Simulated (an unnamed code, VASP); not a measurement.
**Two plane-wave programs on OsCl3**

The input INCAR:

```
PREC     = Accurate       # precision mode
ENCUT    = 520            # plane-wave cutoff, eV
EDIFF    = 1E-7           # SCF threshold, eV
ISMEAR   = 0              # smearing method
SIGMA    = 0.05           # smearing width, eV
LREAL    = F              # projectors in reciprocal space
LASPH    = T              # aspherical terms in the spheres
NELM     = 150            # most SCF steps
ALGO     = Normal         # electronic algorithm
ISIF     = 2              # what is computed and relaxed
LWAVE    = F              # write WAVECAR
LCHARG   = T              # write CHGCAR
ISPIN    = 2              # spin polarisation
MAGMOM   = 1.84 0.13 0.13 0.15 # initial moments
LORBIT   = 11             # projections on sites
LMAXMIX  = 4              # l up to which the mixer works
LDAU     = T              # DFT+U
LDAUTYPE = 2            
LDAUL    = 2 -1           # shell
LDAUU    = 2 0            # U, eV
LDAUJ    = 0 0          
LDAUPRINT= 1            
GGA      = PE             # functional
LELF     = T              # ELF
LVHAR    = T            
NBANDS   = 26             # bands
```

The input KPOINTS:

```
Automatic mesh
0
Gamma
  6 6 6
```

The input POSCAR:

```
OsCl3
1.0
    4.7866417713      0.0000000000      0.0000000000
    0.0000000000      4.7866417713      0.0000000000
    0.0000000000      0.0000000000      4.7866417713
Os Cl
1 3
Direct
    0.0000000000      0.0000000000      0.0000000000
    0.5000000000      0.0000000000      0.0000000000
    0.0000000000      0.0000000000      0.5000000000
    0.0000000000      0.5000000000      0.0000000000
```

Input for the unnamed code:

```yaml
crystal:
  lattice:
    - [4.7866417713, 0.0, 0.0]
    - [0.0, 4.7866417713, 0.0]
    - [0.0, 0.0, 4.7866417713]
  atoms:
    - { symbol: Os, position: [0.0, 0.0, 0.0], spin: 1.86 }
    - { symbol: Cl, position: [0.5, 0.0, 0.0] }
    - { symbol: Cl, position: [0.0, 0.0, 0.5] }
    - { symbol: Cl, position: [0.0, 0.5, 0.0] }
basis:
  ecutwfc: 420
  ecutrho_ratio: 4
kpoints:
  mp_grid: { grid: [6, 6, 6] }
hamiltonian:
  xc: pbe
  hubbard:
    sites:
      - { species: Os, l: d, u_eff: 2.0, starting_ns: start.occupation_matrices }
    ns_hold: { iters: 6 }
scf:
  occupations: { method: gaussian, width: 0.05 }
  lower_state_search: "off"
output:
  forces: true
  stress: true
  eigenvalues: true
  populations: true
  hubbard: { sites: [{ species: Os, l: d }] }
magnetization:
  spin_polarized: true
```

Alike in both runs: task single point; functional PBE; k mesh 6 × 6 × 6; occupations gaussian, width 0.05 eV; collinear spin; Hubbard terms Os d U = 2.0 eV.

|  | VASP | unnamed code |
| --- | --- | --- |
| version | VASP 6.6.1 | unnamed code |
| potentials or method | VASP PAW PBE potentials, release 64 (Os, Cl) | scalar-relativistic, plane waves, PAW |
| plane-wave cutoff (eV) | 520 | 420 |
| valence electrons in the cell | 29 | 37 |

The unnamed code gave:

* gap on the k mesh at the Fermi level (eV): none
* pressure (GPa): 1.2
* net moment per atom (μB): 0.65
* size of the moment on the site where the two differ most (μB): 1.67

Question: Estimate VASP's values.

Answer: gap on the k mesh at the Fermi level (eV): none; pressure (GPa): 2.5; net moment per atom (μB): 0.77; size of the moment on the site where the two differ most (μB): 2.75.

The net moments are unlike, so the other rows may belong to different states. Site moments also hang on the region over which each program counts them. The programs project onto different local orbitals, so the same U acts differently, and such runs can settle in different states. A gap of «none» marks a metal or a gap that the smearing closes. VASP's potentials hold 29 valence electrons a cell and the unnamed code's 37, so a difference there can come from the potentials and not from the codes. The unnamed code's warnings: filled band counts differ across k points, symmetry narrowed by occupation matrices.

Neither program's run includes spin-orbit coupling.

Time and hardware:

|  | unnamed code | VASP |
| --- | --- | --- |
| wall time | 13 s | not given |
| run on | 2 threads | 1 core |
| processor | Arm Neoverse V2 | Intel Xeon 6975P-C (Granite Rapids) |
| launch command | `dft run input.yaml --threads 2 --pin off --max-ram 2662MiB --backend cpu --events-out ev --progress --plain --runs-dir out` | `mpirun -np 1 vasp_std > vasp.out` |

Each time is that of a single run on a host shared with other jobs, which can slow it. A time includes anything else that the run computed. The unnamed code was a development build. These times show the scale of the cost.
